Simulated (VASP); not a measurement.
# MgO (Fm-3m) in VASP: a series of runs, part 2 of 2

VASP 6.6.1.

### 4 Single point, r2SCAN

This run uses another cell than the first one, of 8.72 Å³/atom.

File POSCAR:

```
MgO
1.0
    0.0000000000      2.0582015406      2.0582015406
    2.0582015406      0.0000000000      2.0582015406
    2.0582015406      2.0582015406      0.0000000000
Mg O
1 1
Direct
    0.0000000000      0.0000000000      0.0000000000
    0.5000000000      0.5000000000      0.5000000000
```

File INCAR.step1:

```
SYSTEM = MgO
PREC = Accurate ; ENCUT = 660
ISMEAR = 0 ; SIGMA = 0.1
LREAL = .FALSE. ; LASPH = .TRUE.
NELM = 120 ; NBANDS = 11
GGA = PE ; ALGO = Normal
EDIFF = 1E-5 ; LWAVE = .TRUE.
LCHARG = .FALSE. ; GGA_COMPAT = .FALSE.
```

File INCAR.step2:

```
SYSTEM = MgO
PREC = Accurate ; ENCUT = 660
EDIFF = 1E-6 ; ISMEAR = 0
SIGMA = 0.1 ; LREAL = .FALSE.
LASPH = .TRUE. ; NELM = 120
ALGO = Normal ; ISIF = 2
LWAVE = .FALSE. ; LCHARG = .FALSE.
METAGGA = R2SCAN ; LMIXTAU = .TRUE.
NBANDS = 11 ; ISTART = 1
GGA_COMPAT = .FALSE.
```

File KPOINTS:

```
regular mesh
0
G
  8 8 8
  0 0 0
```

Started as:

```
cat potpaw_PBE.64/Mg/POTCAR potpaw_PBE.64/O/POTCAR > POTCAR
cp INCAR.step1 INCAR
mpirun -np 1 vasp_std > vasp.out
cp INCAR.step2 INCAR
mpirun -np 1 vasp_std > vasp.out
```

It took 53 s on 1 thread of Intel Xeon 8481C, shared host; peak memory 0.14 GiB.

The run converged. Its results:

- Free energy: -16.1338 eV
- Pressure: 10.6 GPa
- Band gap on the k mesh: 6.34 eV

Levels at points of the mesh, in eV from the valence-band top:
| k point | band 2 | band 3 | band 4 | band 5 | band 6 | band 7 |
| --- | --- | --- | --- | --- | --- | --- |
| (0.00, 0.00, 0.00) | 0.00 | 0.00 | 0.00 | 6.34 | 17.24 | 17.24 |
| (0.50, 0.00, 0.00) | -4.93 | -0.75 | -0.75 | 9.27 | 14.64 | 18.17 |
| (0.50, 0.50, 0.00) | -4.39 | -1.47 | -1.47 | 10.12 | 11.86 | 15.08 |

Caveat: the cell stands under pressure; the PAW data sets were made with another functional, which shifts forces and pressure a little.

### 5 Relaxation of cell and atoms, r2SCAN, target pressure 22.6 GPa, at which the enthalpy is minimised

This run uses another cell than the first one, of 8.34 Å³/atom.

File POSCAR:

```
MgO
1.0
    0.0000000000      2.0277539227      2.0277539227
    2.0277539227      0.0000000000      2.0277539227
    2.0277539227      2.0277539227      0.0000000000
Mg O
1 1
Direct
    0.0000000000      0.0000000000      0.0000000000
    0.5000000000      0.5000000000      0.5000000000
```

File INCAR.step1:

```
PREC = Accurate
ENCUT = 660
ISMEAR = 0
SIGMA = 0.1
LREAL = F
LASPH = T
NELM = 120
GGA = PE
ALGO = Normal
EDIFF = 1E-5
LWAVE = T
LCHARG = F
GGA_COMPAT = F
IBRION = 2
ISIF = 3
EDIFFG = -0.005
NELMIN = 4
NSW = 100
```

File INCAR.step2:

```
PREC = Accurate
ENCUT = 660
EDIFF = 1E-7
ISMEAR = 0
SIGMA = 0.1
LREAL = F
LASPH = T
NELM = 120
ALGO = Normal
ISIF = 3
LWAVE = F
LCHARG = F
METAGGA = R2SCAN
LMIXTAU = T
IBRION = 2
NSW = 80
EDIFFG = -0.05
PSTRESS = 226.0
ISTART = 1
GGA_COMPAT = F
NELMIN = 4
```

File KPOINTS:

```
regular mesh
0
Gamma
  8 8 8
```

Started as:

```
cat potpaw_PBE.64/Mg/POTCAR potpaw_PBE.64/O/POTCAR > POTCAR
cp INCAR.step1 INCAR
mpirun -np 1 vasp_std > vasp.out
cp INCAR.step2 INCAR
mpirun -np 1 vasp_std > vasp.out
```

It took 1.7 min on 1 thread of Intel Xeon 8481C, shared host; peak memory 0.15 GiB.

Results (log left out):

| Quantity | Value |
| --- | --- |
| Free energy | -16.0435 eV |
| Relaxed volume | 8.29 Å³/atom |
| Relaxed cell | a = 2.862 Å, b = 2.862 Å, c = 2.862 Å, α = 60.00°, β = 60.00°, γ = 60.00° |
| Space group after relaxing (to 0.1 Å) | Fm-3m (No. 225) |
| Energy change on relaxing (the run minimises the enthalpy) | +6.8 meV/atom |
| Ionic steps | 3 |
| Pressure after relaxing | 22.6 GPa |
| Band gap on the k mesh | 6.91 eV |

Step by step:
```tsv
step	energy change (eV)	largest force (eV/Å)	pressure (GPa)	volume (Å³)
1	0.0000	0.0000	21.06	16.68
2	0.0271	0.0000	24.10	16.48
3	0.0136	0.0000	22.61	16.58
```

Final structure:
```
Mg O
1.0
     0.00000    2.02371    2.02371
     2.02371    0.00000    2.02371
     2.02371    2.02371    0.00000
Mg O
1 1
Direct
  0.00000 0.00000 0.00000
  0.50000 0.50000 0.50000
```

Levels at points of the mesh, in eV from the valence-band top:
| k point | band 1 | band 2 | band 3 | band 4 | band 5 | band 6 | band 7 | band 8 |
| --- | --- | --- | --- | --- | --- | --- | --- | --- |
| (0.00, 0.00, 0.00) | -18.85 | 0.00 | 0.00 | 0.00 | 6.91 | 17.54 | 17.54 | 17.54 |
| (0.50, 0.00, 0.00) | -17.28 | -5.17 | -0.82 | -0.82 | 9.63 | 15.27 | 18.73 | 18.73 |
| (0.50, 0.50, 0.00) | -17.00 | -4.62 | -1.55 | -1.55 | 10.18 | 12.48 | 15.69 | 22.36 |

Caveat: the cell is relaxed towards a set pressure, so the run minimises the enthalpy, not the energy; the PAW data sets were made with another functional, which shifts forces and pressure a little.

### 6 Relaxation of cell and atoms, r2SCAN, target pressure 23.2 GPa, at which the enthalpy is minimised

File POSCAR:

```
MgO
1.0
    0.0000000000      2.0257464076      2.0257464076
    2.0257464076      0.0000000000      2.0257464076
    2.0257464076      2.0257464076      0.0000000000
Mg O
1 1
Direct
    0.0000000000      0.0000000000      0.0000000000
    0.5000000000      0.5000000000      0.5000000000
```

File INCAR.step1:

```
SYSTEM = MgO
ALGO = Normal
EDIFF = 1E-5
EDIFFG = -0.005
ENCUT = 660
GGA = PE
GGA_COMPAT = .False.
IBRION = 2
ISIF = 3
ISMEAR = 0
LASPH = .True.
LCHARG = .False.
LREAL = .False.
LWAVE = .True.
NELM = 120
NELMIN = 4
NSW = 100
PREC = Accurate
SIGMA = 0.1
```

File INCAR.step2:

```
SYSTEM = MgO
ALGO = Normal
EDIFF = 1E-7
EDIFFG = -0.05
ENCUT = 660
GGA_COMPAT = .False.
IBRION = 2
ISIF = 3
ISMEAR = 0
ISTART = 1
LASPH = .True.
LCHARG = .False.
LMIXTAU = .True.
LREAL = .False.
LWAVE = .False.
METAGGA = R2SCAN
NELM = 120
NELMIN = 4
NSW = 80
PREC = Accurate
PSTRESS = 232.0
SIGMA = 0.1
```

File KPOINTS:

```
k-points
0
Gamma
  8 8 8
  0 0 0
```

Potentials or basis: VASP PAW PBE potentials, release 64 (Mg, O).

Started as:

```
cat potpaw_PBE.64/Mg/POTCAR potpaw_PBE.64/O/POTCAR > POTCAR
cp INCAR.step1 INCAR
mpirun -np 1 vasp_std > vasp.out
cp INCAR.step2 INCAR
mpirun -np 1 vasp_std > vasp.out
```

Run time: 74 s. Hardware: 1 thread of Intel Xeon 8481C, shared host; peak memory 0.15 GiB.

Results (log left out):

| Property | Result |
| --- | --- |
| Free energy | -16.0378 eV |
| Relaxed volume | 8.27 Å³/atom |
| Relaxed cell | a = 2.860 Å, b = 2.860 Å, c = 2.860 Å, α = 60.00°, β = 60.00°, γ = 60.00° |
| Space group after relaxing (to 0.1 Å) | Fm-3m (No. 225) |
| Energy change on relaxing (the run minimises the enthalpy) | +6.2 meV/atom |
| Ionic steps | 3 |
| Pressure after relaxing | 23.2 GPa |
| Band gap on the k mesh | 6.94 eV |

The path:
```tsv
step	energy change (eV)	largest force (eV/Å)	pressure (GPa)	volume (Å³)
1	0.0000	0.0000	21.82	16.63
2	0.0248	0.0000	24.55	16.45
3	0.0124	0.0000	23.21	16.54
```

Final structure:
```yaml
crystal:
  lattice:
    - [0.00000, 2.02216, 2.02216]
    - [2.02216, 0.00000, 2.02216]
    - [2.02216, 2.02216, 0.00000]
  atoms:
    - { symbol: Mg, position: [0.00000, 0.00000, 0.00000] }
    - { symbol: O, position: [0.50000, 0.50000, 0.50000] }
```

Levels at points of the mesh, in eV from the valence-band top:
```
           k point  band 1  band 2  band 3  band 4  band 5  band 6  band 7  band 8
(0.00, 0.00, 0.00)  -18.87    0.00    0.00    0.00    6.94   17.55   17.55   17.55
(0.50, 0.00, 0.00)  -17.29   -5.18   -0.82   -0.82    9.65   15.30   18.75   18.75
(0.50, 0.50, 0.00)  -17.00   -4.63   -1.55   -1.55   10.18   12.51   15.72   22.40
```

Caveat: the cell is relaxed towards a set pressure, so the run minimises the enthalpy, not the energy; the PAW data sets were made with another functional, which shifts forces and pressure a little.

### 7 Overview

```tsv
task	cell	k mesh	smearing	gap on the mesh (eV)	pressure (GPa)
relaxation of cell and atoms	relaxed to 23.2 GPa from a = 2.865 Å, angles 60.0°, 2 atoms	10 × 10 × 10	gaussian 0.01 eV	6.94	23.2
single point	a = 2.905 Å, angles 60.0°, 2 atoms	10 × 10 × 10	gaussian 0.02 eV	6.40	11.8
single point	a = 2.911 Å, angles 60.0°, 2 atoms	8 × 8 × 8	gaussian 0.1 eV	6.34	10.6
relaxation of cell and atoms	relaxed to 22.6 GPa from a = 2.868 Å, angles 60.0°, 2 atoms	8 × 8 × 8	gaussian 0.1 eV	6.91	22.6
relaxation of cell and atoms	relaxed to 23.2 GPa from a = 2.865 Å, angles 60.0°, 2 atoms	8 × 8 × 8	gaussian 0.1 eV	6.94	23.2
```

Alike in all rows: level r2SCAN; potentials or basis VASP PAW PBE potentials, release 64 (Mg, O); no spin polarisation; cutoff (eV) 660.

Caveats: the PAW data sets were made with another functional, which shifts forces and pressure a little; the cell is relaxed towards a set pressure, so the run minimises the enthalpy, not the energy (at least some runs); the cell stands under pressure (at least some runs).

Absolute energies hang on the potentials; compare differences alone.
